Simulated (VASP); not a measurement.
# Ti2W3C2 (an interface model) in VASP: single point with PBE

Aim: the single point of Ti2W3C2 (an interface model) with PBE.

Program: VASP 6.6.1. These are calculated values, not measurements. Logs are shortened: lines on timing, memory, paths and dates and some standing lists are left out, and cuts for length are marked.

**1. The cell of the first run**

The cell holds layers of an interface, 14 atoms: a = 3.064 Å, b = 3.064 Å, c = 29.153 Å, α = 90.00°, β = 90.00°, γ = 90.00°.

**2. Single point, PBE**

Contents of INCAR:

```
PREC     = Accurate       # precision mode
ENCUT    = 520            # plane-wave cutoff, eV
EDIFF    = 1E-6           # SCF threshold, eV
ISMEAR   = 1              # smearing method
SIGMA    = 0.1            # smearing width, eV
LREAL    = False          # projectors in reciprocal space
LASPH    = True           # aspherical terms in the spheres
NELM     = 120            # most SCF steps
ALGO     = Normal         # electronic algorithm
ISIF     = 2              # what is computed and relaxed
LWAVE    = False          # write WAVECAR
LCHARG   = True           # write CHGCAR
LDIPOL   = True         
IDIPOL   = 3            
DIPOL    = 0.5 0.5 0.453
GGA      = PE             # functional
LELF     = True           # ELF
LVHAR    = True         
LVACPOTAV= True         
NBANDS   = 87             # bands
GGA_COMPAT= False        
NELMDL   = -8
```

Contents of KPOINTS:

```
regular mesh
0
Gamma
  12 12 1
```

Contents of POSCAR:

```
Ti2W3C2
1.0
    3.0636050812      0.0000000000      0.0000000000
    0.0000000000      3.0636050812      0.0000000000
    0.0000000000      0.0000000000     29.1532321792
Ti C W
4 4 6
Direct
    0.0000000000      0.0000000000      0.2058090836
    0.5000000000      0.5000000000      0.2794351793
    0.0000000000      0.0000000000      0.3525371261
    0.5000000000      0.5000000000      0.4247172917
    0.5000000000      0.5000000000      0.2058090836
    0.0000000000      0.0000000000      0.2777689410
    0.5000000000      0.5000000000      0.3528428895
    0.0000000000      0.0000000000      0.4276639880
    0.0000000000      0.0000000000      0.4986984206
    0.5000000000      0.5000000000      0.5522715605
    1.0000000000      0.0000000000      0.6093387936
    0.5000000000      0.5000000000      0.6651308175
    1.0000000000      0.0000000000      0.7222219684
    0.5000000000      0.5000000000      0.7745046720
```

Potentials or basis: VASP PAW PBE potentials, release 64 (Ti_sv, C, W_sv).

Run with:

```
$ cat potpaw_PBE.64/Ti_sv/POTCAR potpaw_PBE.64/C/POTCAR potpaw_PBE.64/W_sv/POTCAR > POTCAR
$ mpirun -np 1 vasp_std > vasp.out
```

OUTCAR:

```text
PREC = Accurate
   ENCUT = 520
   EDIFF = 1E-6
   ISMEAR = 1
   LREAL = False
   LASPH = True
   NELM = 120
   ISIF = 2
   GGA = PE
   NELMDL = -8

 ion  position               nearest neighbor table
   1  0.000  0.000  0.206-   6 2.10   5 2.17   5 2.17   5 2.17   5 2.17
   2  0.500  0.500  0.279-   7 2.14   5 2.15   6 2.17   6 2.17   6 2.17   6 2.17
   3  0.000  0.000  0.353-   7 2.17   7 2.17   7 2.17   7 2.17   6 2.18   8 2.19
   4  0.500  0.500  0.425-   7 2.10   8 2.17   8 2.17   8 2.17   8 2.17   9 3.06   9 3.06   9 3.06
                             9 3.06
   5  0.500  0.500  0.206-   2 2.15   1 2.17   1 2.17   1 2.17   1 2.17
   6  0.000  0.000  0.278-   1 2.10   2 2.17   2 2.17   2 2.17   2 2.17   3 2.18
   7  0.500  0.500  0.353-   4 2.10   2 2.14   3 2.17   3 2.17   3 2.17   3 2.17
   8  0.000  0.000  0.428-   9 2.07   4 2.17   4 2.17   4 2.17   4 2.17   3 2.19
   9  0.000  0.000  0.499-   8 2.07  10 2.67  10 2.67  10 2.67  10 2.67   4 3.06   4 3.06   4 3.06
                             4 3.06  11 3.23
  10  0.500  0.500  0.552-   9 2.67   9 2.67   9 2.67   9 2.67  11 2.73  11 2.73  11 2.73  11 2.73
                            12 3.29
  11  0.000  0.000  0.609-  12 2.71  12 2.71  12 2.71  12 2.71  10 2.73  10 2.73  10 2.73  10 2.73
                             9 3.23  13 3.29
  12  0.500  0.500  0.665-  11 2.71  11 2.71  11 2.71  11 2.71  13 2.73  13 2.73  13 2.73  13 2.73
                            14 3.19  10 3.29
  13  0.000  0.000  0.722-  14 2.65  14 2.65  14 2.65  14 2.65  12 2.73  12 2.73  12 2.73  12 2.73
                            11 3.29
  14  0.500  0.500  0.775-  13 2.65  13 2.65  13 2.65  13 2.65  12 3.19

  LATTYP: Found a simple tetragonal cell.
 ALAT       =     3.0636050812
 C/A-ratio  =     9.5159889759

  Lattice vectors:

 A1 = (   3.0636050812,   0.0000000000,   0.0000000000)
 A2 = (   0.0000000000,   3.0636050812,   0.0000000000)
 A3 = (   0.0000000000,   0.0000000000,  29.1532321792)

Analysis of symmetry for initial positions (statically):
=====================================================================
 Subroutine PRICEL returns:
 Original cell was already a primitive cell.

 Routine SETGRP: Setting up the symmetry group for a
 simple tetragonal supercell.

 Subroutine GETGRP returns: Found  8 space group operations
 (whereof  8 operations were pure point group operations)
 out of a pool of 16 trial point group operations.

The static configuration has the point symmetry C_4v.

Analysis of symmetry for dynamics (positions and initial velocities):
=====================================================================
 Subroutine PRICEL returns:
 Original cell was already a primitive cell.

 Routine SETGRP: Setting up the symmetry group for a
 simple tetragonal supercell.

 Subroutine GETGRP returns: Found  8 space group operations
 (whereof  8 operations were pure point group operations)
 out of a pool of 16 trial point group operations.

The dynamic configuration has the point symmetry C_4v.

 Subroutine INISYM returns: Found  8 space group operations
 (whereof  8 operations are pure point group operations),
 and found     1 'primitive' translations

----------------------------------------------------------------------------------------

                                     Primitive cell

  volume of cell :     273.6228

  direct lattice vectors                    reciprocal lattice vectors
     3.063605081  0.000000000  0.000000000     0.326412829  0.000000000  0.000000000
     0.000000000  3.063605081  0.000000000     0.000000000  0.326412829  0.000000000
     0.000000000  0.000000000 29.153232179     0.000000000  0.000000000  0.034301514

  length of vectors
     3.063605081  3.063605081 29.153232179     0.326412829  0.326412829  0.034301514

  position of ions in fractional coordinates (direct lattice)
     0.000000000  0.000000000  0.205809084
     0.500000000  0.500000000  0.279435179
     0.000000000  0.000000000  0.352537126
     0.500000000  0.500000000  0.424717292
     0.500000000  0.500000000  0.205809084
     0.000000000  0.000000000  0.277768941
     0.500000000  0.500000000  0.352842890
     0.000000000  0.000000000  0.427663988
     0.000000000  0.000000000  0.498698421
     0.500000000  0.500000000  0.552271561
     0.000000000  0.000000000  0.609338794
     0.500000000  0.500000000  0.665130817
     0.000000000  0.000000000  0.722221968
     0.500000000  0.500000000  0.774504672

  ion indices of the primitive-cell ions
   primitive index   ion index
                 1           1
                 2           2
                 3           3
                 4           4
                 5           5
                 6           6
                 7           7
                 8           8
                 9           9
                10          10
                11          11
                12          12
                13          13
                14          14

----------------------------------------------------------------------------------------

 KPOINTS: regular mesh

Automatic generation of k-mesh.
 Grid dimensions read from file:
 generate k-points for:   12   12    1

 Generating k-lattice:

  Cartesian coordinates                     Fractional coordinates (reciprocal lattice)
     0.027201069  0.000000000  0.000000000     0.083333333  0.000000000  0.000000000
     0.000000000  0.027201069  0.000000000     0.000000000  0.083333333  0.000000000
     0.000000000  0.000000000  0.034301514     0.000000000  0.000000000  1.000000000

  Length of vectors
     0.027201069  0.027201069  0.034301514

  Shift w.r.t. Gamma in fractional coordinates (k-lattice)
     0.000000000  0.000000000  0.000000000

 Subroutine IBZKPT returns following result:
 ===========================================

 Found     28 irreducible k-points:

 Following reciprocal coordinates:
            Coordinates               Weight
  0.000000  0.000000  0.000000      1.000000
  0.083333  0.000000  0.000000      4.000000
  0.166667  0.000000  0.000000      4.000000
  0.250000  0.000000  0.000000      4.000000
  0.333333  0.000000  0.000000      4.000000
  0.416667  0.000000  0.000000      4.000000
[... 16 lines left out ...]
  0.333333  0.333333  0.000000      4.000000
  0.416667  0.333333  0.000000      8.000000
 [... further k-points ...]
   k-points           NKPTS =     28   k-points in BZ     NKDIM =     28   number of bands    NBANDS=     87
   number of dos      NEDOS =    301   number of ions     NIONS =     14
   total plane-waves  NPLWV = 129024
   dimension x,y,z NGX =    24 NGY =   24 NGZ =  224
   dimension x,y,z NGXF=    48 NGYF=   48 NGZF=  448
   ions per type =               4   4   6
   NGX,Y,Z   is equivalent  to a cutoff of  13.02, 13.02, 12.77 a.u.
   NGXF,Y,Z  is equivalent  to a cutoff of  26.05, 26.05, 25.55 a.u.
 SYSTEM =  unknown system
   PREC   = accura    normal or accurate (medium, high low for compatibility)
   ISTART =      0    job   : 0-new  1-cont  2-samecut
   ICHARG =      2    charge: 1-file 2-atom 10-const
   ISPIN  =      1    spin polarized calculation?
   LNONCOLLINEAR =      F non collinear calculations
   LSORBIT =      F    spin-orbit coupling
   LASPH  =      T    aspherical Exc in radial PAW
   ENCUT  =  520.0 eV  38.22 Ry    6.18 a.u.   5.70  5.70 54.21*2*pi/ulx,y,z
   NELM   =    120;   NELMIN=  2; NELMDL= -8     # of ELM steps
   EDIFF  = 0.1E-05   stopping-criterion for ELM
   LREAL  =      F    real-space projection
   EDIFFG = 0.1E-04   stopping-criterion for IOM
   NSW    =      0    number of steps for IOM
   IBRION =     -1    ionic relax: 0-MD 1-quasi-New 2-CG
   NFREE  =      0    steps in history (QN), initial steepest desc. (CG)
   ISIF   =      2    stress and relaxation
   ISYM   =      2    0-nonsym 1-usesym 2-fastsym
   POTIM  = 0.5000    time-step for ionic-motion
   TEBEG  =    0.0;   TEEND  =   0.0 temperature during run
   PSTRESS=    0.0 pullay stress
   NELECT =     148.0000    total number of electrons
   NUPDOWN=      -1.0000    fix difference up-down
   EMIN   =  10.00;   EMAX   =-10.00  energy-range for DOS
   EFERMI =   0.00;   METHOD = LEGACY
   ISMEAR =     1;   SIGMA  =   0.10  broadening in eV -4-tet -1-fermi 0-gaus
   EFERMI_NEDOS =   21; number of points for ismear=-14 and -15
   IALGO  =     38    algorithm
   IMIX   =      4    mixing-type and parameters
     AMIX     =   0.40;   BMIX     =  1.00
     AMIX_MAG =   1.60;   BMIX_MAG =  1.00
  volume/ion in A,a.u.               =      19.54       131.89
  Fermi-wavevector in a.u.,A,eV,Ry     =   1.333863  2.520636 24.207366  1.779191
  Thomas-Fermi vector in A             =   2.462689
   LORBIT       =      0    0 simple, 1 ext, 2 COOP (PROOUT), +10 PAW based schemes
   GGA     = PE    functional components
   LHFCALC =     F    Hartree Fock is set to
   AEXX    =    0.0000 exact exchange contribution
   IVDW    =     0    specifies the selected vdW correction
   LEPSILON=     F    determine dielectric tensor
   LRPA    =     F    only Hartree local field effects (RPA)
 non-spin polarized calculation
 Methfessel and Paxton  Order N= 1 SIGMA  =   0.10
  energy-cutoff  :      520.00
  volume of cell :      273.62
 maximum number of plane-waves:      7416
 NGX is ok and might be reduce to    24
   NGX = 11   NGY = 11   NGZ =109

 dipolmoment           0.000000      0.000000      0.000031 electrons x Angstroem

 number of electron     148.0000019 magnetization

 dipolmoment           0.000000      0.000000     -0.002692 electrons x Angstroem

 Free energy of the ion-electron system (eV)
  ---------------------------------------------------
  ext. energy  EPLUGINS =         0.00000000
  ---------------------------------------------------
  free energy    TOTEN  =      -148.27990317 eV

  energy without entropy =     -148.28257083  energy(sigma->0) =     -148.28079239

 E-fermi :   5.1524     XC(G=0):  -9.1513

 val. band max:        5.1477501887   @ k =   0.5000   0.0833   0.0000
 cond. band min:       5.1579337931   @ k =   0.1667   0.0000   0.0000
 fundamental gap:      0.0101836044
 Fermi energy:         5.1524183474

 k-point     1 :       0.0000    0.0000    0.0000
  band No.  band energies     occupation
      1     -68.7329      2.00000
      2     -68.6386      2.00000
      3     -68.5841      2.00000
      4     -68.4933      2.00000
      5     -68.4478      2.00000
      6     -68.3387      2.00000
[... 78 lines left out ...]
     85       6.7676     -0.00000
     86       7.0057     -0.00000

 k-point     2 :       0.0833    0.0000    0.0000
  band No.  band energies     occupation
      1     -68.7285      2.00000
      2     -68.6350      2.00000
      3     -68.5833      2.00000
      4     -68.4918      2.00000
      5     -68.4505      2.00000
      6     -68.3407      2.00000
[... 1954 lines left out ...]
      3     -68.5441      2.00000
      4     -68.5076      2.00000
      5     -68.4430      2.00000
      6     -68.3719      2.00000
[... 78 lines left out ...]
     85       8.1046      0.00000
     86       8.2171      0.00000

 [... further k-points ...]

 [bands above 86 left out]

------------------------ aborting loop because EDIFF is reached ----------------------------------------

  FORCE on cell =-STRESS in cart. coord.  units (eV):
  Direction    XX          YY          ZZ          XY          YZ          ZX
  --------------------------------------------------------------------------------------
  -------------------------------------------------------------------------------------
  Total        8.5226952      8.5226952      0.5105937      0.0000000      0.0000000      0.0000000
  in kB       49.9039892     49.9039892      2.9897421      0.0000000      0.0000000      0.0000000
  external PRESSURE =      34.2659068 kB  Pullay stress =       0.0000000 kB

 VOLUME and BASIS-vectors are now :
 -----------------------------------------------------------------------------
  energy-cutoff  :      520.00
  volume of cell :      273.62
      direct lattice vectors                 reciprocal lattice vectors
     3.063605081  0.000000000  0.000000000     0.326412829  0.000000000  0.000000000
     0.000000000  3.063605081  0.000000000     0.000000000  0.326412829  0.000000000
     0.000000000  0.000000000 29.153232179     0.000000000  0.000000000  0.034301514

 POSITION                                       TOTAL-FORCE (eV/Angst)
 -----------------------------------------------------------------------------------
      0.00000      0.00000      6.00000        -0.000000      0.000000      1.287123
      1.53180      1.53180      8.14644        -0.000000      0.000000     -0.001279
      0.00000      0.00000     10.27760         0.000000      0.000000     -0.002466
      1.53180      1.53180     12.38188         0.000000     -0.000000      0.004516
      1.53180      1.53180      6.00000         0.000000     -0.000000     -1.304701
      0.00000      0.00000      8.09786        -0.000000      0.000000      0.000979
      1.53180      1.53180     10.28651         0.000000     -0.000000     -0.003055
      0.00000      0.00000     12.46779         0.000000      0.000000     -0.021413
      0.00000      0.00000     14.53867         0.000000      0.000000     -0.012990
      1.53180      1.53180     16.10050         0.000000      0.000000      0.004420
      0.00000      0.00000     17.76420        -0.000000      0.000000      0.002499
      1.53180      1.53180     19.39071         0.000000      0.000000     -0.001158
      0.00000      0.00000     21.05510         0.000000      0.000000     -0.003786
      1.53180      1.53180     22.57931         0.000000     -0.000000      0.051310
 -----------------------------------------------------------------------------------
    total drift:                                0.000000     -0.000000      0.005272

  FREE ENERGIE OF THE ION-ELECTRON SYSTEM (eV)
  ---------------------------------------------------
  free  energy   TOTEN  =      -148.2799031652 eV

  energy  without entropy=     -148.2825708293  energy(sigma->0) =     -148.28079239

 vacuum level on the upper side and lower side of the slab         9.391         9.469
```

Wall time 89 min (1 thread of AMD EPYC 7R13, shared host); peak memory 0.66 GiB.

Results:

```yaml
Free_energy: -148.2799 eV
Largest_force: 1.305 eV/Å
Band_gap_on_the_k_mesh: zero (bands 74 and 75 overlap by 0.51 eV)
```

Forces on the atoms (eV/Å):
```
Ti   0.000  0.000  1.287
Ti   0.000  0.000 -0.001
Ti   0.000  0.000 -0.002
Ti   0.000  0.000  0.005
C    0.000  0.000 -1.305
C    0.000  0.000  0.001
C    0.000  0.000 -0.003
C    0.000  0.000 -0.021
W    0.000  0.000 -0.013
W    0.000  0.000  0.004
W    0.000  0.000  0.002
W    0.000  0.000 -0.001
W    0.000  0.000 -0.004
W    0.000  0.000  0.051
```

Caveat: spin-orbit coupling is left out, which moves the levels of the heavy elements.
